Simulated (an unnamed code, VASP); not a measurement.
## BaTiO3 in VASP and in the unnamed code

```
Ba Ti O
1.0
     3.99587    0.00000    0.00000
     0.00000    3.99587    0.00000
     0.00000    0.00000    3.99587
Ba Ti O
1 1 3
Direct
  0.50000 0.50000 0.50000
  0.00000 0.00000 0.00000
  0.50000 0.00000 0.00000
  0.00000 0.50000 0.00000
  0.00000 0.00000 0.50000
```

Alike in both runs: functional PBE; dispersion D4; k mesh 6 × 6 × 6; occupations fermi-dirac, width 0.02 eV; no spin polarisation.

The unnamed code relaxed the structure, and its values are those at the end. VASP's run is a single point on that final structure, the one shown.

```csv
,VASP,unnamed code
version,VASP 6.6.1,unnamed code
potentials or method,"VASP PAW PBE potentials, release 64 (Ba_sv, Ti_sv, O_h), cutoff 1340 eV","plane waves, PAW"
valence electrons in the cell,40,40
```

```tsv
	VASP	unnamed code	unnamed code less VASP
pressure (GPa)	1.7	0.0	-1.66
```

Neither program's run includes spin-orbit coupling.
